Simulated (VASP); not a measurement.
A run of VASP 6.6.1 is set up as follows.

Contents of INCAR:

```
SYSTEM = DyMgF
PREC = Accurate
ENCUT = 600
EDIFF = 1E-7
ISMEAR = 0
SIGMA = 0.2
LREAL = .False.
LASPH = .True.
NELM = 200
ALGO = Normal
ISIF = 3
LWAVE = .False.
LCHARG = .False.
GGA = PE
IBRION = 2
NSW = 36
EDIFFG = -0.08
GGA_COMPAT = .False.
NELMIN = 4
LMAXMIX = 6
```

The input KPOINTS:

```
Automatic mesh
0
Gamma
  6 6 4
  0 0 0
```

POSCAR

```
DyMgF
1.0
    3.2545883700      0.0000000000      0.0000000000
    0.0000000000      3.2545883700      0.0000000000
    0.0000000000      0.0000000000      4.5717187600
Dy Mg F
1 1 1
Direct
    0.5000000000      0.5000000000      0.0000000000
    0.5000000000      0.5000000000      0.5000000000
    0.0000000000      0.0000000000      0.0000000000
```

Potentials or basis: VASP PAW PBE potentials, release 64 (Dy_3, Mg, F), 4f in core.

Launch:

```sh
$ cat potpaw_PBE.64/Dy_3/POTCAR potpaw_PBE.64/Mg/POTCAR potpaw_PBE.64/F/POTCAR > POTCAR
$ mpirun -np 1 vasp_std > vasp.out
```

(1) Predict the space group after relaxing (to 0.1 Å).

(2) What does it give for the relaxed cell?

Results:

(1) P4/mmm (No. 123).

(2) a = 3.329 Å, b = 3.329 Å, c = 6.199 Å, α = 90.00°, β = 90.00°, γ = 90.00°.

Caveat: the run has no spin polarisation.

The PBE cell relaxation behind this (3 atoms in its input) took 1.8 min (wall time) on one MPI rank of AMD EPYC 7R13 (Zen 3). The host was shared, so the time is rough.
